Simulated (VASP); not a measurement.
Al3Cl: relaxation of cell and atoms with PBE

The system is Al3Cl.

```
Al Cl
1.0
     4.08432    0.00000    0.00000
    -2.04216    3.53713    0.00000
     0.00000    0.00000    6.16482
Al Cl
3 1
Direct
  0.50000 0.00000 0.50000
  0.00000 0.50000 0.50000
  0.50000 0.50000 0.50000
  0.00000 0.00000 0.00000
```

The cell was generated, and may not be a known phase.

```json
{
  "Program": "VASP 6.6.1",
  "Task": "relaxation of cell and atoms",
  "Functional": "PBE",
  "Potentials or basis": "VASP PAW PBE potentials, release 64 (Al, Cl)",
  "Cutoff": "500 eV",
  "k mesh": "6 × 6 × 3",
  "Occupations": "gaussian, width 0.2 eV",
  "Spin": "no spin polarisation",
  "Dipole correction": "no",
  "Further INCAR settings": "ALGO = Normal; EDIFF = 1e-07; IBRION = 2; EDIFFG = -0.08; NSW = 36; ISIF = 3"
}
```

```
Relaxed volume                        : 21.48 Å³/atom
Relaxed cell                          : a = 5.658 Å, b = 5.658 Å, c = 3.099 Å, α = 90.00°, β = 90.00°, γ = 120.00°
Space group after relaxing (to 0.1 Å) : P6/mmm (No. 191)
Pressure after relaxing               : 0.1 GPa
Band gap on the k mesh                : zero (bands 8 and 9 overlap by 1.71 eV)
```

Stress tensor (GPa, compression positive):
```
 0.29  0.00  0.00
 0.00  0.29  0.00
 0.00  0.00 -0.20
```

Final structure:
```cif
data_structure
_symmetry_space_group_name_H-M 'P 1'
_symmetry_Int_Tables_number 1
_cell_length_a 5.6582
_cell_length_b 5.6582
_cell_length_c 3.0994
_cell_angle_alpha 90.000
_cell_angle_beta 90.000
_cell_angle_gamma 120.000
_cell_volume 85.93
loop_
_atom_site_label
_atom_site_type_symbol
_atom_site_fract_x
_atom_site_fract_y
_atom_site_fract_z
_atom_site_occupancy
Al1 Al 0.50000 0.00000 0.50000 1
Al2 Al 0.00000 0.50000 0.50000 1
Al3 Al 0.50000 0.50000 0.50000 1
Cl1 Cl 0.00000 0.00000 0.00000 1
```

Levels at points of the mesh, in eV from the Fermi level:
```tsv
k point	band 5	band 6	band 7	band 8	band 9	band 10	band 11	band 12
(0.00, 0.00, 0.00)	-3.55	-3.29	-3.29	-1.99	1.78	1.78	5.14	6.23
(0.50, 0.00, 0.00)	-3.17	-1.97	-1.56	-1.52	1.32	2.43	3.12	4.00
```

It used 410 s of CPU time on 1 thread of Intel Xeon 8481C, with other jobs on the host.

Caveat: a cell axis changed by over 15 % at a fixed basis, so the end point is rough.
